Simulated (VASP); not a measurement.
Write the native input for VASP 6.6.1 that does the following.

```
Task                   : single point
Functional             : PBE
Potentials or basis    : VASP PAW PBE potentials, release 64 (Cs_sv, I)
Cutoff                 : 520 eV
k mesh                 : 4 × 4 × 4
Occupations            : gaussian, width 0.1 eV
Spin                   : no spin polarisation
Dipole correction      : no
Further INCAR settings : ALGO = Fast; EDIFF = 1e-07; NBANDS = 30
```

The structure of Cs4I lies in POSCAR:

```
Cs4I
1.0
    7.7398666622      0.0000000000      0.0000000000
    0.0000000000      7.7398666622      0.0000000000
    0.0000000000      0.0000000000      7.7398666622
Cs I
4 1
Direct
    0.5000000000      0.5000000000      0.5000000000
    0.5000000000      0.0000000000      0.0000000000
    0.0000000000      0.5000000000      0.0000000000
    0.0000000000      0.0000000000      0.5000000000
    0.0000000000      0.0000000000      0.0000000000
```

The cell was generated, and may not be a known phase.

These files were run (other wordings do the same):

INCAR

```
SYSTEM = Cs4I
ALGO     = Fast           ! electronic algorithm
EDIFF    = 1E-7           ! SCF threshold, eV
ENCUT    = 520            ! plane-wave cutoff, eV
GGA      = PE             ! functional
ISIF     = 2              ! what is computed and relaxed
ISMEAR   = 0              ! smearing method
LASPH    = .TRUE.         ! aspherical terms in the spheres
LCHARG   = .FALSE.        ! write CHGCAR
LREAL    = .FALSE.        ! projectors in reciprocal space
LWAVE    = .FALSE.        ! write WAVECAR
NBANDS   = 30             ! bands
NELM     = 60             ! most SCF steps
PREC     = Accurate       ! precision mode
SIGMA    = 0.1            ! smearing width, eV
```

KPOINTS

```
k-points
0
G
  4 4 4
  0 0 0
```

Potentials or basis: VASP PAW PBE potentials, release 64 (Cs_sv, I).

Run with:

```bash
$ cat potpaw_PBE.64/Cs_sv/POTCAR potpaw_PBE.64/I/POTCAR > POTCAR
$ mpirun -np 1 vasp_std > vasp.out
```

Results of the run:

```json
{
 "Pressure": "0.1 GPa",
 "Band gap on the k mesh": "zero (an odd number of electrons rules out a gap without spin polarisation)"
}
```

Caveat: spin-orbit coupling is left out, which moves the levels of the heavy elements.

Run time: 7.2 min on 1 thread of Oxide Virtual Turin-like Processor, with other jobs on the host, peak memory 0.52 GiB.
